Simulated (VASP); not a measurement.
# NbRu3 (Pm-3m) in VASP: a series of runs

The runs below take NbRu3 through electric field gradients, with LDA.

Everything below comes from runs of VASP 6.6.1. Logs are shortened: lines on timing, memory, paths and dates and some standing lists are left out, and cuts for length are marked.

## (1) The cell of the first run

Symmetry: Pm-3m, No. 221, cubic system. The conventional cell has a = 3.931 Å, b = 3.931 Å, c = 3.931 Å, α = 90.00°, β = 90.00°, γ = 90.00°. Within 3.7 Å of Nb (site symmetry m-3m) lie 12 Ru at 2.78 Å. Ru (site symmetry 4/mmm) has 4 Nb at 2.78 Å and 8 Ru at 2.78 Å within 3.7 Å.

## (2) Electric field gradients, LDA (15.19 Å³/atom)

The input, INCAR:

```
SYSTEM = NbRu3
PREC = Accurate
ENCUT = 520
EDIFF = 1E-8
ISMEAR = -1
SIGMA = 0.05
LREAL = .FALSE.
LASPH = .TRUE.
NELM = 100
ALGO = Normal
ISIF = 2
LWAVE = .FALSE.
LCHARG = .FALSE.
LEFG = .TRUE.
NBANDS = 36
```

The input, KPOINTS:

```
Automatic mesh
0
G
  9 9 9
  0 0 0
```

The input, POSCAR:

```
NbRu3
1.0
    3.9310584868      0.0000000000      0.0000000000
    0.0000000000      3.9310584868      0.0000000000
    0.0000000000      0.0000000000      3.9310584868
Nb Ru
1 3
Direct
    0.0000000000      0.0000000000      0.0000000000
    0.0000000000      0.5000000000      0.5000000000
    0.5000000000      0.0000000000      0.5000000000
    0.5000000000      0.5000000000      0.0000000000
```

Potentials or basis: VASP PAW LDA potentials, release 64 (Nb_sv, Ru_pv).

Command:

```sh
> cat potpaw_LDA.64/Nb_sv/POTCAR potpaw_LDA.64/Ru_pv/POTCAR > POTCAR
> mpirun -np 1 vasp_std > vasp.out
```

OUTCAR:

```text
SYSTEM = NbRu3
   PREC = Accurate
   ENCUT = 520
   EDIFF = 1E-8
   ISMEAR = -1
   LREAL = .FALSE.
   LASPH = .TRUE.
   NELM = 100
   ISIF = 2

 ion  position               nearest neighbor table
   1  0.000  0.000  0.000-   2 2.78   3 2.78   4 2.78   2 2.78   3 2.78   2 2.78   4 2.78   2 2.78
                             3 2.78   4 2.78   3 2.78   4 2.78
   2  0.000  0.500  0.500-   1 2.78   3 2.78   4 2.78   1 2.78   4 2.78   1 2.78   3 2.78   1 2.78
                             3 2.78   4 2.78   4 2.78   3 2.78
   3  0.500  0.000  0.500-   1 2.78   2 2.78   4 2.78   1 2.78   4 2.78   2 2.78   4 2.78   4 2.78
                             1 2.78   2 2.78   1 2.78   2 2.78
   4  0.500  0.500  0.000-   1 2.78   2 2.78   3 2.78   2 2.78   3 2.78   1 2.78   3 2.78   3 2.78
                             1 2.78   2 2.78   2 2.78   1 2.78

  LATTYP: Found a simple cubic cell.
 ALAT       =     3.9310584868

  Lattice vectors:

 A1 = (   3.9310584868,   0.0000000000,   0.0000000000)
 A2 = (   0.0000000000,   3.9310584868,   0.0000000000)
 A3 = (   0.0000000000,   0.0000000000,   3.9310584868)

Analysis of symmetry for initial positions (statically):
=====================================================================
 Subroutine PRICEL returns:
 Original cell was already a primitive cell.

 Routine SETGRP: Setting up the symmetry group for a
 simple cubic supercell.

 Subroutine GETGRP returns: Found 48 space group operations
 (whereof 48 operations were pure point group operations)
 out of a pool of 48 trial point group operations.

The static configuration has the point symmetry O_h .

Analysis of symmetry for dynamics (positions and initial velocities):
=====================================================================
 Subroutine PRICEL returns:
 Original cell was already a primitive cell.

 Routine SETGRP: Setting up the symmetry group for a
 simple cubic supercell.

 Subroutine GETGRP returns: Found 48 space group operations
 (whereof 48 operations were pure point group operations)
 out of a pool of 48 trial point group operations.

The dynamic configuration has the point symmetry O_h .

 Subroutine INISYM returns: Found 48 space group operations
 (whereof 48 operations are pure point group operations),
 and found     1 'primitive' translations

----------------------------------------------------------------------------------------

                                     Primitive cell

  volume of cell :      60.7475

  direct lattice vectors                    reciprocal lattice vectors
     3.931058487  0.000000000  0.000000000     0.254384412  0.000000000  0.000000000
     0.000000000  3.931058487  0.000000000     0.000000000  0.254384412  0.000000000
     0.000000000  0.000000000  3.931058487     0.000000000  0.000000000  0.254384412

  length of vectors
     3.931058487  3.931058487  3.931058487     0.254384412  0.254384412  0.254384412

  position of ions in fractional coordinates (direct lattice)
     0.000000000  0.000000000  0.000000000
     0.000000000  0.500000000  0.500000000
     0.500000000  0.000000000  0.500000000
     0.500000000  0.500000000  0.000000000

  ion indices of the primitive-cell ions
   primitive index   ion index
                 1           1
                 2           2
                 3           3
                 4           4

----------------------------------------------------------------------------------------

 KPOINTS: Automatic mesh

Automatic generation of k-mesh.
 Grid dimensions read from file:
 generate k-points for:    9    9    9

 Generating k-lattice:

  Cartesian coordinates                     Fractional coordinates (reciprocal lattice)
     0.028264935  0.000000000  0.000000000     0.111111111  0.000000000  0.000000000
     0.000000000  0.028264935  0.000000000     0.000000000  0.111111111  0.000000000
     0.000000000  0.000000000  0.028264935     0.000000000  0.000000000  0.111111111

[... 45 lines left out ...]
   NGXF,Y,Z  is equivalent  to a cutoff of  25.37, 25.37, 25.37 a.u.
 SYSTEM =  NbRu3
   PREC   = accura    normal or accurate (medium, high low for compatibility)
   ISTART =      0    job   : 0-new  1-cont  2-samecut
   ICHARG =      2    charge: 1-file 2-atom 10-const
   ISPIN  =      1    spin polarized calculation?
   LNONCOLLINEAR =      F non collinear calculations
   LSORBIT =      F    spin-orbit coupling
   LASPH  =      T    aspherical Exc in radial PAW
   ENCUT  =  520.0 eV  38.22 Ry    6.18 a.u.   7.31  7.31  7.31*2*pi/ulx,y,z
   NELM   =    100;   NELMIN=  2; NELMDL= -5     # of ELM steps
   EDIFF  = 0.1E-07   stopping-criterion for ELM
   LREAL  =      F    real-space projection
   EDIFFG = 0.1E-06   stopping-criterion for IOM
   NSW    =      0    number of steps for IOM
   IBRION =     -1    ionic relax: 0-MD 1-quasi-New 2-CG
   NFREE  =      0    steps in history (QN), initial steepest desc. (CG)
   ISIF   =      2    stress and relaxation
   ISYM   =      2    0-nonsym 1-usesym 2-fastsym
   POTIM  = 0.5000    time-step for ionic-motion
   TEBEG  =    0.0;   TEEND  =   0.0 temperature during run
   PSTRESS=    0.0 pullay stress
   NELECT =      55.0000    total number of electrons
   NUPDOWN=      -1.0000    fix difference up-down
   EMIN   =  10.00;   EMAX   =-10.00  energy-range for DOS
   EFERMI =   0.00;   METHOD = LEGACY
   ISMEAR =    -1;   SIGMA  =   0.05  broadening in eV -4-tet -1-fermi 0-gaus
   EFERMI_NEDOS =   21; number of points for ismear=-14 and -15
   IALGO  =     38    algorithm
   IMIX   =      4    mixing-type and parameters
     AMIX     =   0.40;   BMIX     =  1.00
     AMIX_MAG =   1.60;   BMIX_MAG =  1.00
  volume/ion in A,a.u.               =      15.19       102.49
  Fermi-wavevector in a.u.,A,eV,Ry     =   1.583749  2.992851 34.126941  2.508259
  Thomas-Fermi vector in A             =   2.683472
   LORBIT       =      0    0 simple, 1 ext, 2 COOP (PROOUT), +10 PAW based schemes
   GGA     = CA    functional components
   LHFCALC =     F    Hartree Fock is set to
   AEXX    =    0.0000 exact exchange contribution
   IVDW    =     0    specifies the selected vdW correction
   LEPSILON=     F    determine dielectric tensor
   LRPA    =     F    only Hartree local field effects (RPA)
 non-spin polarized calculation
  energy-cutoff  :      520.00
  volume of cell :       60.75
 maximum number of plane-waves:      1654
 NGX is ok and might be reduce to    30

 number of electron      54.9999970 magnetization

 Free energy of the ion-electron system (eV)
  ---------------------------------------------------
  ext. energy  EPLUGINS =         0.00000000
  ---------------------------------------------------
  free energy    TOTEN  =       -43.53752939 eV

  energy without entropy =      -43.49099684  energy(sigma->0) =      -43.51426311

 E-fermi :  11.3742     XC(G=0): -13.6825

 val. band max:       11.3694640909   @ k =   0.4444   0.3333   0.3333
 cond. band min:      11.3909123340   @ k =   0.2222   0.2222   0.2222
 fundamental gap:      0.0214482432
 Fermi energy:        11.3741788052

 k-point     1 :       0.0000    0.0000    0.0000
  band No.  band energies     occupation
      1     -43.1344      2.00000
      2     -31.0658      2.00000
      3     -31.0658      2.00000
      4     -31.0658      2.00000
      5     -30.7221      2.00000
      6     -30.7221      2.00000
[... 925 lines left out ...]
     35      15.0683      0.00000
     36      17.6242      0.00000

 [... further k-points ...]

------------------------ aborting loop because EDIFF is reached ----------------------------------------

  FORCE on cell =-STRESS in cart. coord.  units (eV):
  Direction    XX          YY          ZZ          XY          YZ          ZX
  --------------------------------------------------------------------------------------
  -------------------------------------------------------------------------------------
  Total       -7.6733813     -7.6733813     -7.6733813     -0.0000000     -0.0000000      0.0000000
  in kB     -202.3805853   -202.3805853   -202.3805853     -0.0000000     -0.0000000      0.0000000
  external PRESSURE =    -202.3805853 kB  Pullay stress =       0.0000000 kB

 VOLUME and BASIS-vectors are now :
 -----------------------------------------------------------------------------
  energy-cutoff  :      520.00
  volume of cell :       60.75
      direct lattice vectors                 reciprocal lattice vectors
     3.931058487  0.000000000  0.000000000     0.254384412  0.000000000  0.000000000
     0.000000000  3.931058487  0.000000000     0.000000000  0.254384412  0.000000000
     0.000000000  0.000000000  3.931058487     0.000000000  0.000000000  0.254384412

 POSITION                                       TOTAL-FORCE (eV/Angst)
 -----------------------------------------------------------------------------------
      0.00000      0.00000      0.00000         0.000000      0.000000      0.000000
      0.00000      1.96553      1.96553         0.000000      0.000000      0.000000
      1.96553      0.00000      1.96553         0.000000      0.000000      0.000000
      1.96553      1.96553      0.00000         0.000000      0.000000      0.000000
 -----------------------------------------------------------------------------------
    total drift:                                0.000000      0.000000     -0.000000

  FREE ENERGIE OF THE ION-ELECTRON SYSTEM (eV)
  ---------------------------------------------------
  free  energy   TOTEN  =       -43.5375293878 eV

  energy  without entropy=      -43.4909968371  energy(sigma->0) =      -43.51426311

 Electric field gradients (V/A^2)
---------------------------------------------------------------------
 ion       V_xx      V_yy      V_zz      V_xy      V_xz      V_yz
---------------------------------------------------------------------
   1       0.000    -0.000    -0.000     0.000     0.000    -0.000
   2      -7.276     3.638     3.638     0.000     0.000     0.000
   3       3.638    -7.276     3.638     0.000    -0.000    -0.000
   4       3.638     3.638    -7.276     0.000    -0.000    -0.000
---------------------------------------------------------------------

 Electric field gradients after diagonalization (V/A^2)
 (convention: |V_zz| > |V_xx| > |V_yy|)
----------------------------------------------------------------------
 ion       V_xx      V_yy      V_zz     asymmetry (V_yy - V_xx)/ V_zz
----------------------------------------------------------------------
   1      -0.000     0.000    -0.000      -0.337
   2       3.638     3.638    -7.276       0.000
   3       3.638     3.638    -7.276       0.000
   4       3.638     3.638    -7.276       0.000
----------------------------------------------------------------------

           NMR quadrupolar parameters

 Cq : quadrupolar parameter    Cq=e*Q*V_zz/h
 eta: asymmetry parameters     (V_yy - V_xx)/ V_zz
 Q  : nuclear electric quadrupole moment in mb (millibarn)
----------------------------------------------------------------------
 ion       Cq(MHz)       eta       Q (mb)
----------------------------------------------------------------------
   1      -0.000      -0.337       1.000
   2      -0.018       0.000       1.000
   3      -0.018       0.000       1.000
   4      -0.018       0.000       1.000
----------------------------------------------------------------------
```

Run time: 80 s. Hardware: 1 thread of Intel Xeon 8481C, shared host; peak memory 0.19 GiB.

What came out:

```yaml
Free_energy: -43.5375 eV
Pressure: -20.2 GPa
Band_gap_on_the_k_mesh: zero (an odd number of electrons rules out a gap without spin polarisation)
Largest_electric_field_gradient_by_atom: Nb -0.0; Ru -7.3 V/Å²
```

Electric field gradients, principal values (V/Å²):
```tsv
atom	least	middle	greatest (by size)
1 Nb	0.000	0.000	0.000
2 Ru	3.638	3.638	-7.276
3 Ru	3.638	3.638	-7.276
4 Ru	3.638	3.638	-7.276
```

Caveat: the cell stands under tension; without QUAD_EFG the Cq values of the log hold for a quadrupole moment of 1 mb, not for the nuclei.

[end of part 1 of 2]

The gap in the log of VASP goes by the Fermi energy; the results here count the filled bands.